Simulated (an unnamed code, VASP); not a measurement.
# One calculation of Al2Ru, two programs

```xyz
3
Lattice="-1.5604 1.5604 4.2218 1.5604 -1.5604 4.2218 1.5604 1.5604 -4.2218" Properties=species:S:1:pos:R:3 pbc="T T T"
Al    0.0000    0.0000    5.5660
Al    0.0000    0.0000    2.8776
Ru    0.0000    0.0000    0.0000
```

Alike in both runs: task single point; functional r2SCAN; k mesh 18 × 18 × 18; occupations gaussian, width 0.1 eV; no spin polarisation.

```csv
,VASP,unnamed code
version,VASP 6.6.1,unnamed code
potentials or method,"VASP PAW PBE potentials, release 64 (Al, Ru_pv)","scalar-relativistic, plane waves, PAW"
plane-wave cutoff (eV),520,500
valence electrons in the cell,20,22
```

|  | VASP | unnamed code | unnamed code less VASP |
| --- | --- | --- | --- |
| gap on the k mesh at the Fermi level (eV) | none | none | - |
| pressure (GPa) | 0.0 | 0.1 | +0.10 |
| traceless stress, the component that is largest in VASP (GPa) | -0.14 | -0.08 | +0.064 |
| rms of the force components (eV/Å) | 0.002 | 0.009 | +0.0064 |

VASP's potentials were made for PBE, not for r2SCAN. Atom by atom the forces differ by 0.006 eV/Å (rms over components). A gap of «none» marks a metal or a gap that the smearing closes. VASP's potentials hold 20 valence electrons a cell and the unnamed code's 22, so a difference there can come from the potentials and not from the codes.

How long it took:

|  | VASP | unnamed code |
| --- | --- | --- |
| wall time | not given | 12 s |
| run on | 1 core | 1 thread |
| processor | AMD EPYC 9R45 (Zen 5) | AMD EPYC 9R45 (Zen 5) |
| launch command | `mpirun -np 1 vasp_std > vasp.out` | `dft run input.yaml --threads 1 --pin off --max-ram 2560MiB --backend cpu --events-out ev --progress --plain --runs-dir out` |

Each time is that of a single run on a shared host, so it is rough. A run may also have computed things that aren't shown. The unnamed code was a development build. These times show the scale of the cost.
